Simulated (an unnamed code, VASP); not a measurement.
**Pd in VASP and in the unnamed code**

```xyz
1
Lattice="0.0000 1.9226 1.9226 1.9226 0.0000 1.9226 1.9226 1.9226 0.0000" Properties=species:S:1:pos:R:3 pbc="T T T"
Pd    0.0000    0.0000    0.0000
```

Alike in both runs: functional LDA; k mesh 8 × 8 × 8; occupations gaussian, width 0.1 eV; no spin polarisation.

The unnamed code relaxed the structure, and its values are those at the end. VASP's run is a single point on that final structure, the one shown.

```csv
,VASP,unnamed code
version,VASP 6.6.1,unnamed code
potentials or method,"VASP PAW LDA potentials, release 64 (Pd), cutoff 520 eV","scalar-relativistic, plane waves, PAW"
valence electrons in the cell,10,18
```

VASP gave:

| Item | Value |
| --- | --- |
| gap on the k mesh at the Fermi level (eV) | none |
| pressure (GPa) | 0.3 |

Q: Which values does the unnamed code return?

A: gap on the k mesh at the Fermi level (eV): none; pressure (GPa): -0.1.

LDA's correlation is that of Perdew and Zunger in VASP and of Perdew and Wang (1992) in the unnamed code. A gap of «none» marks a metal or a gap that the smearing closes. VASP's potentials hold 10 valence electrons a cell and the unnamed code's 18, so a difference there can come from the potentials and not from the codes.

Cost of the runs:

- unnamed code: 1.2 s of wall time on 4 threads of an Intel Xeon Platinum 8559C (Emerald Rapids), started by `dft run input.yaml --threads 4 --pin off --max-ram 10240MiB --backend cpu --events-out ev --progress --plain --runs-dir out`.

Each run was timed once on a host shared with other jobs, which can slow it. The unnamed code's time covers its whole relaxation, of 5 steps. The unnamed code was a development build.
